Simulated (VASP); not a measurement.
# Si64N (a cell with a defect) in VASP: relaxation of the atoms with PBEsol

Aim: the relaxation of the atoms of Si64N (a cell with a defect) with PBEsol.

Program: VASP 6.6.1. These are calculated values, not measurements. Logs are shortened: lines on timing, memory, paths and dates and some standing lists are left out, and cuts for length are marked.

## 1. The cell of the first run

The cell holds a defect, 65 atoms: a = 10.866 Å, b = 10.866 Å, c = 10.866 Å, α = 90.00°, β = 90.00°, γ = 90.00°.

## 2. Relaxation of the atoms, PBEsol

The input, INCAR:

```
  PREC = Accurate
  ENCUT = 520
  EDIFF = 1E-7
  ISMEAR = -1
  SIGMA = 0.05
  LREAL = Auto
  LASPH = True
  NELM = 120
  ALGO = Normal
  ISIF = 2
  LWAVE = False
  LCHARG = False
  GGA = PS
  IBRION = 2
  NSW = 100
  EDIFFG = -0.03
  NELECT = 260.0
  ISYM = -1
  GGA_COMPAT = False
  NELMIN = 4
  KPAR = 1
```

The input, KPOINTS:

```
explicit points
1
Reciprocal
  0.25000000   0.25000000   0.25000000 1
```

The input, POSCAR:

```
Si64N
1.0
   10.8655790000      0.0000000000      0.0000000000
    0.0000000000     10.8655790000      0.0000000000
    0.0000000000      0.0000000000     10.8655790000
Si N
64 1
Direct
    0.9985570000      0.9994580000      0.9991050000
    0.9999310000      0.0007910000      0.5014320000
    0.0001990000      0.4999530000      0.0001990000
    0.9997240000      0.5009890000      0.4992770000
    0.4995660000      0.9985300000      0.9982230000
    0.5034040000      0.9972870000      0.5001900000
    0.5018900000      0.5018580000      0.9964940000
    0.5006410000      0.4995070000      0.5014830000
    0.1243640000      0.1250340000      0.1224370000
    0.1277620000      0.1272030000      0.6224710000
    0.1258350000      0.6234920000      0.1218130000
    0.1246180000      0.6265850000      0.6289980000
    0.6234700000      0.1255550000      0.1264340000
    0.6260860000      0.1224730000      0.6259920000
    0.6242670000      0.6221420000      0.1228640000
    0.6233620000      0.6281660000      0.6272530000
    0.2507580000      0.2486530000      0.0003590000
    0.2502310000      0.2500840000      0.5009420000
    0.2510530000      0.7493160000      0.9980340000
    0.2489560000      0.7504340000      0.4986110000
    0.7495620000      0.2481510000      0.9973040000
    0.7492470000      0.2514340000      0.4994600000
    0.7489130000      0.7497280000      0.0001060000
    0.7509700000      0.7498830000      0.4997750000
    0.3734220000      0.3748640000      0.1273380000
    0.3704690000      0.3758830000      0.6216860000
    0.3745460000      0.8756470000      0.1225500000
    0.3740750000      0.8746760000      0.6201650000
    0.8744370000      0.3732510000      0.1265560000
    0.8762880000      0.3764910000      0.6245080000
    0.8734540000      0.8761030000      0.1250940000
    0.8766440000      0.8765190000      0.6251870000
    0.2477600000      0.9987480000      0.2486020000
    0.2505440000      0.9994260000      0.7523940000
    0.2483430000      0.5014940000      0.2488690000
    0.2505380000      0.4987420000      0.7507830000
    0.7504560000      0.0011340000      0.2487350000
    0.7520080000      0.0008270000      0.7504440000
    0.7479170000      0.5013480000      0.2517770000
    0.7482500000      0.4998920000      0.7501360000
    0.3761590000      0.1254240000      0.3779400000
    0.3766780000      0.1237950000      0.8744910000
    0.3735650000      0.6245770000      0.3751260000
    0.3749860000      0.6233380000      0.8748060000
    0.8734840000      0.1264070000      0.3748040000
    0.8767740000      0.1241750000      0.8734060000
    0.8775210000      0.6251380000      0.3721130000
    0.8755570000      0.6265490000      0.8761750000
    0.9995870000      0.2492010000      0.2501720000
    0.9994890000      0.2507320000      0.7539420000
    0.9993690000      0.7505630000      0.2471350000
    0.0018800000      0.7528340000      0.7508660000
    0.4969340000      0.2497830000      0.2520060000
    0.4986830000      0.2500560000      0.7512330000
    0.5017860000      0.7501690000      0.2471180000
    0.4988320000      0.7478410000      0.7477480000
    0.1247320000      0.3729160000      0.3715510000
    0.1254730000      0.3724650000      0.8781100000
    0.1264570000      0.8772030000      0.3770290000
    0.1248460000      0.8763790000      0.8719110000
    0.6260390000      0.3729510000      0.3735290000
    0.6242190000      0.3757180000      0.8735290000
    0.6235110000      0.8781670000      0.3773750000
    0.6262360000      0.8763950000      0.8747320000
    0.3769900000      0.3747280000      0.3740940000
```

Potentials or basis: VASP PAW PBE potentials, release 64 (Si, N).

Command:

```bash
> cat potpaw_PBE.64/Si/POTCAR potpaw_PBE.64/N/POTCAR > POTCAR
> mpirun -np 4 vasp_std > vasp.out
```

OUTCAR:

```text
PREC = Accurate
   ENCUT = 520
   EDIFF = 1E-7
   ISMEAR = -1
   LREAL = Auto
   LASPH = True
   NELM = 120
   ISIF = 2
   GGA = PS
   IBRION = 2
   NSW = 100
   EDIFFG = -0.03
   NELECT = 260.0
   ISYM = -1
   NELMIN = 4

 ion  position               nearest neighbor table
   1  0.999  0.999  0.999-  46 2.34  31 2.35   9 2.35  60 2.36
   2  1.000  0.001  0.501-  32 2.33  59 2.35  10 2.35  45 2.38
   3  0.000  0.500  0.000-  11 2.33  58 2.35  48 2.35  29 2.38
   4  1.000  0.501  0.499-  30 2.34  47 2.34  12 2.39  57 2.39
   5  0.500  0.999  0.998-  42 2.33  27 2.34  64 2.34  13 2.38
   6  0.503  0.997  0.500-  63 2.27  28 2.33  14 2.34  41 2.37
   7  0.502  0.502  0.996-  15 2.32  44 2.32  62 2.33  25 2.42
   8  0.501  0.500  0.501-  26 2.35  65 2.36  16 2.37  43 2.37  61 2.38
   9  0.124  0.125  0.122-  17 2.33   1 2.35  33 2.36  49 2.36
  10  0.128  0.127  0.622-  18 2.30   2 2.35  34 2.39  50 2.41
  11  0.126  0.623  0.122-   3 2.33  35 2.33  19 2.35  51 2.38
  12  0.125  0.627  0.629-  52 2.33  36 2.36  20 2.38   4 2.39
  13  0.623  0.126  0.126-  37 2.34  53 2.36  21 2.37   5 2.38
  14  0.626  0.122  0.626-  38 2.33   6 2.34  22 2.38  54 2.39
  15  0.624  0.622  0.123-   7 2.32  39 2.34  55 2.35  23 2.35
  16  0.623  0.628  0.627-  56 2.29  40 2.36  24 2.36   8 2.37
  17  0.251  0.249  0.000-  58 2.33   9 2.33  25 2.36  42 2.36
[... 34 lines left out ...]
  52  0.002  0.753  0.751-  60 2.31  12 2.33  32 2.35  48 2.37
  53  0.497  0.250  0.252-  65 2.30  41 2.33  25 2.34  61 2.35  13 2.36
  54  0.499  0.250  0.751-  42 2.33  62 2.34  14 2.39  26 2.41
  55  0.502  0.750  0.247-  15 2.35  27 2.37  63 2.38  43 2.40
  56  0.499  0.748  0.748-  16 2.29  44 2.36  28 2.38  64 2.40
  57  0.125  0.373  0.372-  49 2.32  35 2.35  18 2.37   4 2.39
  58  0.125  0.372  0.878-  17 2.33  50 2.33   3 2.35  36 2.38
  59  0.126  0.877  0.377-  20 2.33  33 2.33   2 2.35  51 2.41
  60  0.125  0.876  0.872-  52 2.31  34 2.31   1 2.36  19 2.38
  61  0.626  0.373  0.374-  22 2.33  39 2.33  53 2.35   8 2.38
  62  0.624  0.376  0.874-   7 2.33  40 2.33  54 2.34  21 2.36
  63  0.624  0.878  0.377-   6 2.27  24 2.37  37 2.38  55 2.38
  64  0.626  0.876  0.875-   5 2.34  38 2.35  23 2.35  56 2.40
  65  0.377  0.375  0.374-  53 2.30   8 2.36  18 2.37  35 2.39

IMPORTANT INFORMATION: All symmetrisations will be switched off!
NOSYMM: (Re-)initialisation of all symmetry stuff for point group C_1.

----------------------------------------------------------------------------------------

                                     Primitive cell

  volume of cell :    1282.7990

  direct lattice vectors                    reciprocal lattice vectors
    10.865579000  0.000000000  0.000000000     0.092033752  0.000000000  0.000000000
     0.000000000 10.865579000  0.000000000     0.000000000  0.092033752  0.000000000
     0.000000000  0.000000000 10.865579000     0.000000000  0.000000000  0.092033752
[... 194 lines left out ...]
   LHFCALC =     F    Hartree Fock is set to
   AEXX    =    0.0000 exact exchange contribution
   IVDW    =     0    specifies the selected vdW correction
   LEPSILON=     F    determine dielectric tensor
   LRPA    =     F    only Hartree local field effects (RPA)
 conjugate gradient relaxation of ions
 non-spin polarized calculation
  energy-cutoff  :      520.00
  volume of cell :     1282.80
 maximum number of plane-waves:     34484
 NGX is ok and might be reduce to    80

--------------------------------------- Ionic step        1  -------------------------------------------

 number of electron     259.9999992 magnetization

 Free energy of the ion-electron system (eV)
  ---------------------------------------------------
  ext. energy  EPLUGINS =         0.00000000
  ---------------------------------------------------
  free energy    TOTEN  =      -377.03764946 eV

  energy without entropy =     -376.96380011  energy(sigma->0) =     -377.00072479

------------------------ aborting loop because EDIFF is reached ----------------------------------------

  FORCE on cell =-STRESS in cart. coord.  units (eV):
  Direction    XX          YY          ZZ          XY          YZ          ZX
  --------------------------------------------------------------------------------------
  -------------------------------------------------------------------------------------
  Total       -7.7764856     -8.0493523     -8.2104156     -6.7312689     -7.8272156     -8.2109065
  in kB       -9.7125963    -10.0533985    -10.2545617     -8.4071520     -9.7759565    -10.2551748
  external PRESSURE =     -10.0068522 kB  Pullay stress =       0.0000000 kB
[... 278 lines left out ...]
  FREE ENERGIE OF THE ION-ELECTRON SYSTEM (eV)
  ---------------------------------------------------
  free  energy   TOTEN  =      -377.5484398930 eV

  energy  without entropy=     -377.4778051499  energy(sigma->0) =     -377.51312252

[... ionic steps 4 to 28 ...]

--------------------------------------- Ionic step       29  -------------------------------------------

 number of electron     260.0000001 magnetization

------------------------ aborting loop because EDIFF is reached ----------------------------------------
[... 193 lines left out ...]
--------------------------------------- Ionic step       31  -------------------------------------------

 number of electron     260.0000001 magnetization

 Free energy of the ion-electron system (eV)
  ---------------------------------------------------
  ext. energy  EPLUGINS =         0.00000000
  ---------------------------------------------------
  free energy    TOTEN  =      -379.54696302 eV

  energy without entropy =     -379.54214778  energy(sigma->0) =     -379.54455540

 E-fermi :   5.7904     XC(G=0):  -9.5766

 val. band max:        5.4696689727   @ k =   0.2500   0.2500   0.2500
 cond. band min:       6.1101612718   @ k =   0.2500   0.2500   0.2500
 fundamental gap:      0.6404922991
 Fermi energy:         5.7903649548

 k-point     1 :       0.2500    0.2500    0.2500
  band No.  band energies     occupation
      1     -10.3541      2.00000
      2      -5.8985      2.00000
      3      -5.4455      2.00000
      4      -5.4445      2.00000
      5      -5.2832      2.00000
      6      -4.9445      2.00000
[... 134 lines left out ...]
    141       7.6521      0.00000
    142       7.6588      0.00000
 [bands above 142 left out]

------------------------ aborting loop because EDIFF is reached ----------------------------------------

  FORCE on cell =-STRESS in cart. coord.  units (eV):
  Direction    XX          YY          ZZ          XY          YZ          ZX
  --------------------------------------------------------------------------------------
  -------------------------------------------------------------------------------------
  Total       -7.3869935     -7.3994695     -7.4335569     -6.1024568     -6.0706775     -6.1084688
  in kB       -9.2261323     -9.2417144     -9.2842886     -7.6217846     -7.5820933     -7.6292935
  external PRESSURE =      -9.2507118 kB  Pullay stress =       0.0000000 kB
[... 80 lines left out ...]
  FREE ENERGIE OF THE ION-ELECTRON SYSTEM (eV)
  ---------------------------------------------------
  free  energy   TOTEN  =      -379.5469630225 eV

  energy  without entropy=     -379.5421477779  energy(sigma->0) =     -379.54455540

 reached required accuracy - stopping structural energy minimisation
```

Run time: 50 min. Hardware: 4 MPI ranks of AMD EPYC 7R13 (Zen 3), shared host; peak memory 0.46 GiB.

Results:

- Free energy: -379.5470 eV
- Energy gained by relaxing: 38.6 meV/atom
- Ionic steps: 31
- Largest force after relaxing: 0.027 eV/Å

Forces on the atoms (eV/Å):
```
Si  -0.003 -0.004  0.002
Si  -0.014 -0.016 -0.001
Si  -0.009  0.000 -0.014
Si   0.000  0.017  0.018
Si  -0.003 -0.014 -0.011
Si   0.000  0.008  0.002
Si   0.010  0.003 -0.008
Si   0.015 -0.010  0.003
Si   0.025  0.007  0.009
Si  -0.006 -0.013  0.005
Si  -0.009 -0.004 -0.025
Si   0.013  0.004  0.012
Si  -0.015 -0.006 -0.017
Si   0.003  0.005  0.007
Si   0.007 -0.005  0.003
Si  -0.004 -0.002  0.012
Si   0.015  0.003 -0.022
Si   0.014  0.013 -0.018
Si  -0.002 -0.005 -0.002
Si   0.011 -0.005  0.004
Si  -0.013 -0.006  0.003
Si  -0.012  0.007  0.001
Si  -0.003  0.008 -0.001
Si  -0.003  0.008  0.011
Si   0.003 -0.001 -0.015
Si   0.012  0.004  0.012
Si  -0.001 -0.004 -0.006
Si   0.007  0.004 -0.009
Si  -0.018  0.002  0.000
Si  -0.001 -0.001 -0.005
Si   0.005 -0.005  0.008
Si  -0.001  0.003  0.015
Si   0.000 -0.008 -0.006
Si   0.015 -0.003 -0.009
Si   0.013 -0.009  0.018
Si   0.010 -0.009 -0.009
Si  -0.019  0.009 -0.001
Si   0.001  0.000  0.004
Si  -0.006 -0.006  0.005
Si  -0.005  0.007  0.003
Si   0.011 -0.017  0.012
Si   0.002 -0.008 -0.010
Si   0.005  0.001 -0.003
Si   0.006 -0.008  0.001
Si  -0.023 -0.001  0.004
Si   0.000  0.016 -0.007
Si  -0.002 -0.008  0.001
Si  -0.005  0.014 -0.005
Si  -0.009  0.006  0.006
Si   0.000 -0.005 -0.004
Si   0.011 -0.007 -0.011
Si   0.003  0.011  0.007
Si  -0.013 -0.007 -0.002
Si  -0.012  0.010 -0.002
Si  -0.006  0.003  0.003
Si  -0.001  0.014  0.005
Si  -0.015 -0.010 -0.003
Si   0.003 -0.002 -0.013
Si   0.006 -0.008  0.006
Si   0.013 -0.001  0.004
Si  -0.008  0.010  0.013
Si  -0.006  0.007  0.000
Si  -0.007  0.009  0.014
Si   0.008  0.009  0.000
N    0.008 -0.001  0.006
```

The path:
| step | energy change (eV) | largest force (eV/Å) | pressure (GPa) |
| --- | --- | --- | --- |
| 1 | 0.0000 | 1.1968 | -1.00 |
| 2 | -0.5005 | 0.5713 | -1.03 |
| 3 | -0.5108 | 0.5463 | -1.02 |
| 4 | -0.6273 | 0.5634 | -1.00 |
| 5 | -0.7713 | 0.7789 | -0.89 |
| 6 | -0.8285 | 0.8380 | -0.87 |
| 7 | -0.9892 | 1.0018 | -0.80 |
| 8 | -1.1359 | 2.3028 | -0.60 |
| 9 | -1.2691 | 2.4121 | -0.56 |
| 10 | -1.3969 | 2.2301 | -0.41 |
| 11 | -1.5608 | 1.0254 | -0.46 |
| 12 | -1.6180 | 0.9854 | -0.47 |
| 13 | -1.6919 | 0.8309 | -0.50 |
| 14 | -1.7861 | 1.1456 | -0.55 |
| 15 | -1.8671 | 1.0018 | -0.57 |
| 16 | -1.9456 | 1.4420 | -0.59 |
| 17 | -2.0209 | 1.3133 | -0.60 |
| 18 | -2.1711 | 1.1701 | -0.65 |
| 19 | -2.0907 | 1.5152 | -0.78 |
| 20 | -2.2029 | 1.2570 | -0.69 |
| 21 | -2.3337 | 0.6543 | -0.77 |
| 22 | -2.3875 | 0.4249 | -0.85 |
| 23 | -2.4376 | 0.2198 | -0.86 |
| 24 | -2.4592 | 0.2616 | -0.86 |
| 25 | -2.4805 | 0.1082 | -0.87 |
| 26 | -2.4883 | 0.1274 | -0.88 |
| 27 | -2.4982 | 0.0826 | -0.90 |
| 28 | -2.5010 | 0.0946 | -0.91 |
| 29 | -2.5064 | 0.0541 | -0.92 |
| 30 | -2.5070 | 0.0561 | -0.92 |
| 31 | -2.5093 | 0.0274 | -0.93 |

Final structure:
```
Si N
1.0
    10.86558    0.00000    0.00000
     0.00000   10.86558    0.00000
     0.00000    0.00000   10.86558
Si N
64 1
Direct
  0.00400 0.00408 0.00368
  0.00160 0.00169 0.49785
  0.00165 0.49828 0.00146
  0.99026 0.50763 0.50724
  0.49817 0.00171 0.00129
  0.50770 0.99025 0.50743
  0.50766 0.50785 0.99006
  0.50475 0.50503 0.50458
  0.12911 0.12930 0.12903
  0.12902 0.12929 0.61577
  0.12906 0.61630 0.12915
  0.12562 0.62695 0.62641
  0.61640 0.12909 0.12890
  0.62697 0.12583 0.62651
  0.62688 0.62710 0.12548
  0.62928 0.62923 0.62870
  0.24989 0.25021 0.99655
  0.26679 0.26693 0.47508
  0.25100 0.74664 0.00251
  0.25043 0.74952 0.49976
  0.74662 0.25124 0.00237
  0.74949 0.25064 0.49975
  0.75229 0.75225 0.00138
  0.75254 0.75255 0.50143
  0.38130 0.38136 0.10355
  0.37723 0.37749 0.62462
  0.37576 0.87337 0.12505
  0.37505 0.87205 0.62740
  0.87337 0.37584 0.12500
  0.87201 0.37529 0.62726
  0.87723 0.87736 0.12504
  0.87764 0.87772 0.62618
  0.25007 0.99676 0.24986
  0.25084 0.00284 0.74633
  0.26686 0.47543 0.26647
  0.25044 0.50032 0.74908
  0.74672 0.00261 0.25086
  0.75222 0.00173 0.75192
  0.74931 0.50027 0.25021
  0.75253 0.50191 0.75216
  0.38132 0.10397 0.38092
  0.37563 0.12549 0.87306
  0.37721 0.62501 0.37715
  0.37511 0.62769 0.87174
  0.87347 0.12534 0.37538
  0.87723 0.12541 0.87701
  0.87192 0.62757 0.37492
  0.87773 0.62650 0.87744
  0.99671 0.25022 0.24979
  0.00263 0.25121 0.74629
  0.00241 0.74666 0.25090
  0.00159 0.75216 0.75182
  0.47531 0.26721 0.26672
  0.50016 0.25064 0.74897
  0.50005 0.74928 0.25035
  0.50187 0.75238 0.75209
  0.10393 0.38143 0.38094
  0.12519 0.37590 0.87309
  0.12512 0.87339 0.37535
  0.12525 0.87724 0.87693
  0.62503 0.37751 0.37709
  0.62753 0.37529 0.87168
  0.62754 0.87193 0.37479
  0.62651 0.87760 0.87733
  0.32009 0.32029 0.31992
```

Caveat: the cell carries a net charge on a neutralising background, which shifts energy and pressure; the cell is charged against a uniform background, so pressure and absolute levels hang on convention; the PAW data sets were made with another functional, which shifts forces and pressure a little.
